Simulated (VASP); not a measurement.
Set up this calculation in VASP 6.6.1, as the native input.

```yaml
Task: relaxation of cell and atoms
Functional: PBE
Potentials_or_basis: VASP PAW PBE potentials, release 64 (Ba_sv, Er_3), 4f in core
Cutoff: 500 eV
k_mesh: 3 × 3 × 3
Occupations: gaussian, width 0.2 eV
Spin: no spin polarisation
Dipole_correction: no
Further_INCAR_settings: ALGO = Normal; EDIFF = 1e-07; IBRION = 2; EDIFFG = -0.08; NSW = 36; ISIF = 3
```

The structure of Ba4Er lies in POSCAR:

```
Ba4Er
1.0
   -3.7862350700      3.7862350700      3.7862350700
    3.7862350700     -3.7862350700      3.7862350700
    3.7862350700      3.7862350700     -3.7862350700
Ba Er
4 1
Direct
    0.3495999900      0.3495999900      0.3495999900
    0.6504000100      0.0000000000      0.0000000000
    0.0000000000      0.0000000000      0.6504000100
    0.0000000000      0.6504000100      0.0000000000
    0.0000000000      0.0000000000      0.0000000000
```

The cell was generated, and may not be a known phase.

These files were run (other wordings do the same):

INCAR

```
PREC = Accurate
ENCUT = 500
EDIFF = 1E-7
ISMEAR = 0
SIGMA = 0.2
LREAL = False
LASPH = True
NELM = 200
ALGO = Normal
ISIF = 3
LWAVE = False
LCHARG = False
GGA = PE
IBRION = 2
NSW = 36
EDIFFG = -0.08
GGA_COMPAT = False
NELMIN = 4
LMAXMIX = 6
```

KPOINTS

```
regular mesh
0
Gamma
  3 3 3
```

Potentials or basis: VASP PAW PBE potentials, release 64 (Ba_sv, Er_3), 4f in core.

Run with:

```bash
$ cat potpaw_PBE.64/Ba_sv/POTCAR potpaw_PBE.64/Er_3/POTCAR > POTCAR
$ mpirun -np 1 vasp_std > vasp.out
```

It gave:

```yaml
Relaxed_volume: 64.09 Å³/atom
Relaxed_cell: a = 7.467 Å, b = 7.467 Å, c = 7.467 Å, α = 109.47°, β = 109.47°, γ = 109.47°
Space_group_after_relaxing_to_0.1_Å: Im-3m (No. 229)
Energy_gained_by_relaxing: 2382.0 meV/atom
Ionic_steps: 14
Pressure_after_relaxing: 0.1 GPa
Largest_force_after_relaxing: 0.025 eV/Å
Band_gap_on_the_k_mesh: zero (an odd number of electrons rules out a gap without spin polarisation)
```

Caveat: the k points lie up to 0.34 Å⁻¹ apart in the final cell, too coarse for converged energies and pressures of a metal; the volume moved by over 15 % at a fixed basis, so the end points are rough; spin-orbit coupling is left out, which moves the levels of the heavy elements; the 4f electrons are frozen in the core, so they carry no moment and show no levels.

Run time: 5.8 min on 1 thread of AMD EPYC 9R45 96-Core Processor (Zen 5), with other jobs on the host, peak memory 0.31 GiB.
